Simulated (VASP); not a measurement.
# Sc3Al5N8 (Cm) in VASP: single point with PBE

Aim: the single point of Sc3Al5N8 with PBE.

All numbers are computed with VASP 6.6.1; they aren't measurements. Logs are shortened: lines on timing, memory, paths and dates and some standing lists are left out, and cuts for length are marked.

## Step 1: The cell of the first run

It takes space group Cm (No. 8, monoclinic). The conventional cell has a = 11.367 Å, b = 6.564 Å, c = 10.190 Å, α = 90.00°, β = 90.09°, γ = 90.00°. Al (site symmetry 1) has 4 N at 1.91 to 1.98 Å within 2.5 Å. Al (site symmetry m) has 4 N at 1.88 to 1.99 Å within 2.5 Å. Within 2.5 Å of Al (site symmetry m) lie 4 N at 1.91 to 1.97 Å. Al (site symmetry 1) has 4 N at 1.90 to 1.99 Å within 2.5 Å. Al (site symmetry m) has 4 N at 1.89 to 1.99 Å within 2.5 Å. Within 2.5 Å of Al (site symmetry 1) lie 4 N at 1.90 to 1.97 Å. Al (site symmetry m) has 4 N at 1.91 to 1.98 Å within 2.5 Å. Within 2.7 Å of Sc (site symmetry m) lie 4 N at 2.05 to 2.14 Å.

## Step 2: Single point, PBE

INCAR reads:

```
SYSTEM = Sc3Al5N8
PREC = Accurate
ENCUT = 520
EDIFF = 1E-6
ISMEAR = 0
SIGMA = 0.01
LREAL = Auto
LASPH = .TRUE.
NELM = 60
ALGO = Normal
ISIF = 2
LWAVE = .FALSE.
LCHARG = .FALSE.
GGA = PE
NBANDS = 110
```

KPOINTS reads:

```
regular mesh
0
G
  4 4 3
  0 0 0
```

POSCAR reads:

```
Sc3Al5N8
1.0
    6.5628311887     -0.0004166956     -0.0045248634
   -3.2817764633      5.6842035736      0.0000000000
   -0.0068534461     -0.0039568389     10.1899186150
Al Sc N
10 6 16
Direct
    0.3376482960      0.1679912899      0.7508033581
    0.1703480879      0.8351740439     -0.0122863036
    0.1672734656      0.8336367328      0.5100379357
    0.3376482960      0.6696570061      0.7508033581
    0.6686500126      0.3302535119     -0.0038071166
    0.8290470126      0.1645235063      0.2501461933
    0.6624526383      0.3329294866      0.5032572497
    0.6686500126      0.8383965007     -0.0038071166
    0.6624526383      0.8295231517      0.5032572497
    0.8270272525      0.6635136263      0.7489217583
    0.1660965911      0.3330482956     -0.0087447490
    0.3375080102      0.1615492608      0.2457183346
    0.1676034937      0.3338017469      0.4994170791
    0.3375080102      0.6759587494      0.2457183346
    0.8234395021      0.1617197511      0.7432767986
    0.8377415737      0.6688707869      0.2439286253
    0.1499324410      0.3249662205      0.2013558040
    0.3396449621      0.1533133881      0.4515746312
    0.1822333687      0.3411166843      0.7078214611
    0.3471045983      0.1598714337      0.9389985849
    0.1666636236      0.8333318118      0.1723236996
    0.3396449621      0.6863315740      0.4515746312
    0.1645015100      0.8322507550      0.6991125261
    0.3471045983      0.6872331645      0.9389985849
    0.6797034247      0.3257093607      0.1829969020
    0.8101467150      0.1550733575      0.4451737021
    0.6551840315      0.3440936331      0.6898857673
    0.8156576089      0.1578288044      0.9432830002
    0.6797034247      0.8539940641      0.1829969020
    0.8351389762      0.6675694881      0.4531249979
    0.6551840315      0.8110903985      0.6898857673
    0.8313568297      0.6656784148      0.9402520491
```

Potentials or basis: VASP PAW PBE potentials, release 64 (Al, Sc_sv, N).

Started as:

```bash
cat potpaw_PBE.64/Al/POTCAR potpaw_PBE.64/Sc_sv/POTCAR potpaw_PBE.64/N/POTCAR > POTCAR
mpirun -np 1 vasp_std > vasp.out
```

OUTCAR:

```text
SYSTEM = Sc3Al5N8
   PREC = Accurate
   ENCUT = 520
   EDIFF = 1E-6
   ISMEAR = 0
   LREAL = Auto
   LASPH = .TRUE.
   NELM = 60
   ISIF = 2
   GGA = PE

 ion  position               nearest neighbor table
   1  0.338  0.168  0.751-  27 1.91  19 1.92  20 1.92  23 1.98   2 3.07   3 3.10  11 3.11   5 3.13
                             7 3.13  13 3.19  15 3.21  10 3.23   4 3.27   4 3.29  10 3.33  15 3.36
   2  0.170  0.835  0.988-  21 1.88  24 1.91  20 1.91  32 1.99   4 3.07   1 3.07  10 3.12  14 3.22
                            12 3.22  16 3.23   8 3.26   5 3.26  11 3.28  11 3.28   5 3.30   8 3.30
   3  0.167  0.834  0.510-  22 1.91  18 1.91  23 1.93  30 1.97   4 3.10   1 3.10  10 3.11   9 3.26
                             7 3.26  12 3.28  14 3.28  13 3.28  13 3.28  16 3.29   9 3.30   7 3.30
   4  0.338  0.670  0.751-  31 1.91  19 1.92  24 1.92  23 1.98   2 3.07   3 3.10  11 3.11   8 3.13
                             9 3.13  13 3.19  15 3.21  10 3.23   1 3.27   1 3.29  10 3.33  15 3.36
   5  0.669  0.330  0.996-  28 1.90  25 1.91  20 1.92  32 1.99   1 3.13  10 3.15  12 3.17  15 3.17
                            16 3.17   6 3.18   8 3.23  11 3.26   2 3.26   2 3.30  11 3.31   8 3.34
   6  0.829  0.165  0.250-  17 1.89  29 1.89  25 1.89  26 1.99   5 3.18   8 3.18  13 3.18   9 3.21
                             7 3.21  12 3.22  14 3.22  11 3.26  16 3.28  16 3.28  12 3.35  14 3.35
   7  0.662  0.333  0.503-  27 1.90  18 1.91  26 1.95  30 1.97  15 3.09   1 3.13  10 3.13   6 3.21
                            12 3.21  13 3.25   9 3.26  16 3.26   3 3.26   3 3.30   9 3.30  13 3.31
   8  0.669  0.838  0.996-  28 1.90  29 1.91  24 1.92  32 1.99   4 3.13  10 3.15  14 3.17  15 3.17
                            16 3.17   6 3.18   5 3.23  11 3.26   2 3.26   2 3.30  11 3.31   5 3.34
   9  0.662  0.830  0.503-  31 1.90  22 1.91  26 1.95  30 1.97  15 3.09   4 3.13  10 3.13   6 3.21
[... 17 lines left out ...]
  19  0.182  0.341  0.708-   1 1.92   4 1.92  15 2.07  13 2.13
  20  0.347  0.160  0.939-   2 1.91   5 1.92   1 1.92  11 2.08
  21  0.167  0.833  0.172-   2 1.88  16 2.01  14 2.01  12 2.01
  22  0.340  0.686  0.452-   9 1.91   3 1.91  13 2.06  14 2.10
[... 8 lines left out ...]
  31  0.655  0.811  0.690-   9 1.90   4 1.91  10 1.91  15 2.07
  32  0.831  0.666  0.940-  10 1.95   2 1.99   5 1.99   8 1.99

  LATTYP: Found a base centered monoclinic cell.
 ALAT       =    11.3667439673
 B/A-ratio  =     0.5774347470
 C/A-ratio  =     0.8964679522
 COS(beta)  =    -0.0015727759

  Lattice vectors:

 A1 = (   6.5628311887,  -0.0004166956,  -0.0045248634)
 A2 = (   3.2810547254,   5.6837868780,  -0.0045248634)
 A3 = (  -0.0068534461,  -0.0039568389,  10.1899186150)

Analysis of symmetry for initial positions (statically):
=====================================================================
 Subroutine PRICEL returns:
 Original cell was already a primitive cell.

 Routine SETGRP: Setting up the symmetry group for a
 base centered monoclinic supercell.

 Subroutine GETGRP returns: Found  2 space group operations
 (whereof  1 operations were pure point group operations)
 out of a pool of  4 trial point group operations.

[... 185 lines left out ...]
   IALGO  =     38    algorithm
   IMIX   =      4    mixing-type and parameters
     AMIX     =   0.40;   BMIX     =  1.00
     AMIX_MAG =   1.60;   BMIX_MAG =  1.00
  volume/ion in A,a.u.               =      11.88        80.16
  Fermi-wavevector in a.u.,A,eV,Ry     =   1.266506  2.393349 21.824255  1.604038
  Thomas-Fermi vector in A             =   2.399703
   LORBIT       =      0    0 simple, 1 ext, 2 COOP (PROOUT), +10 PAW based schemes
   GGA     = PE    functional components
   LHFCALC =     F    Hartree Fock is set to
   AEXX    =    0.0000 exact exchange contribution
   IVDW    =     0    specifies the selected vdW correction
   LEPSILON=     F    determine dielectric tensor
   LRPA    =     F    only Hartree local field effects (RPA)
 non-spin polarized calculation
 Gauss-broadening in eV      SIGMA  =   0.01
  energy-cutoff  :      520.00
  volume of cell :      380.12
 maximum number of plane-waves:     10251
 NGX is ok and might be reduce to    50

 number of electron     175.9999996 magnetization

 Free energy of the ion-electron system (eV)
  ---------------------------------------------------
  ext. energy  EPLUGINS =         0.00000000
  ---------------------------------------------------
  free energy    TOTEN  =      -253.74948075 eV

  energy without entropy =     -253.74948075  energy(sigma->0) =     -253.74948075

 E-fermi :   4.5955     XC(G=0): -10.7387

 val. band max:        4.5289898609   @ k =   0.2500   0.5000  -0.0000
 cond. band min:       7.9860461331   @ k =   0.0000   0.0000   0.0000
 fundamental gap:      3.4570562722
 Fermi energy:         4.5954638041

 k-point     1 :       0.0000    0.0000    0.0000
  band No.  band energies     occupation
      1     -42.4156      2.00000
      2     -42.3998      2.00000
      3     -42.1556      2.00000
      4     -42.1544      2.00000
      5     -42.1013      2.00000
      6     -42.0821      2.00000
[... 1740 lines left out ...]
     99       9.5462      0.00000
    100       9.7046      0.00000
 [bands above 100 left out]

------------------------ aborting loop because EDIFF is reached ----------------------------------------

  FORCE on cell =-STRESS in cart. coord.  units (eV):
  Direction    XX          YY          ZZ          XY          YZ          ZX
  --------------------------------------------------------------------------------------
  -------------------------------------------------------------------------------------
  Total        5.4979423      5.4977536      3.6350291      0.0001635     -0.0100009     -0.0173233
  in kB       23.1737000     23.1729044     15.3215637      0.0006890     -0.0421534     -0.0730175
  external PRESSURE =      20.5560560 kB  Pullay stress =       0.0000000 kB

 VOLUME and BASIS-vectors are now :
 -----------------------------------------------------------------------------
  energy-cutoff  :      520.00
  volume of cell :      380.12
      direct lattice vectors                 reciprocal lattice vectors
     6.562831189 -0.000416696 -0.004524863     0.152378943  0.087976024  0.000136648
    -3.281776463  5.684203574  0.000000000     0.000011218  0.175932618  0.000068324
    -0.006853446 -0.003956839 10.189918615     0.000067664  0.000039066  0.098136271

 POSITION                                       TOTAL-FORCE (eV/Angst)
 -----------------------------------------------------------------------------------
      1.65947      0.95179      7.64910        -0.000940      0.001221      0.003476
     -1.62966      4.74332     10.06395        -0.000657     -0.000380      0.000076
     -1.64152      4.73647      5.19649        -0.001275     -0.000736     -0.004826
      0.01312      3.80336      7.64910         0.000588     -0.001425      0.003476
      3.29759      1.87301     10.14810        -0.003008     -0.000525     -0.001134
      4.89925      0.93385      2.54522         0.001600      0.000924      0.003069
[... 24 lines left out ...]
      1.63332      4.60740      7.02692         0.001491     -0.062030     -0.016038
      3.26500      3.77978      9.57733         0.000354      0.000204     -0.002532
 -----------------------------------------------------------------------------------
    total drift:                                0.000853      0.000494     -0.003793

  FREE ENERGIE OF THE ION-ELECTRON SYSTEM (eV)
  ---------------------------------------------------
  free  energy   TOTEN  =      -253.7494807506 eV

  energy  without entropy=     -253.7494807506  energy(sigma->0) =     -253.74948075
```

Run time: 29 min. Hardware: 1 thread of Intel Xeon Platinum 8488C (Sapphire Rapids), shared host; peak memory 0.71 GiB.

What came out:

```
Free energy            : -253.7495 eV
Pressure               : 2.1 GPa
Largest force          : 0.084 eV/Å
Band gap on the k mesh : 3.46 eV (least direct gap 3.51 eV)
```

Forces on the atoms (eV/Å):
```
Al  -0.001  0.001  0.003
Al  -0.001  0.000  0.000
Al  -0.001 -0.001 -0.005
Al   0.001 -0.001  0.003
Al  -0.003 -0.001 -0.001
Al   0.002  0.001  0.003
Al   0.005 -0.003  0.004
Al  -0.002 -0.002 -0.001
Al   0.000  0.005  0.004
Al  -0.001 -0.001 -0.002
Sc   0.009  0.005  0.003
Sc   0.002  0.013  0.013
Sc  -0.006 -0.004 -0.002
Sc   0.012 -0.005  0.013
Sc   0.000  0.000 -0.020
Sc  -0.012 -0.007  0.022
N   -0.065 -0.037  0.014
N    0.055 -0.034  0.041
N    0.055  0.032  0.034
N    0.052 -0.030 -0.019
N   -0.004 -0.002 -0.083
N   -0.002  0.065  0.041
N   -0.001  0.000 -0.001
N    0.000  0.060 -0.019
N    0.060 -0.032 -0.043
N   -0.049 -0.028 -0.023
N   -0.053  0.032 -0.016
N   -0.058 -0.033  0.047
N    0.002  0.068 -0.043
N    0.002  0.001  0.053
N    0.001 -0.062 -0.016
N    0.000  0.000 -0.003
```

Stress tensor (GPa, compression positive):
```
 2.32  0.00 -0.01
 0.00  2.32  0.00
-0.01  0.00  1.53
```

A k mesh can miss the band edges.
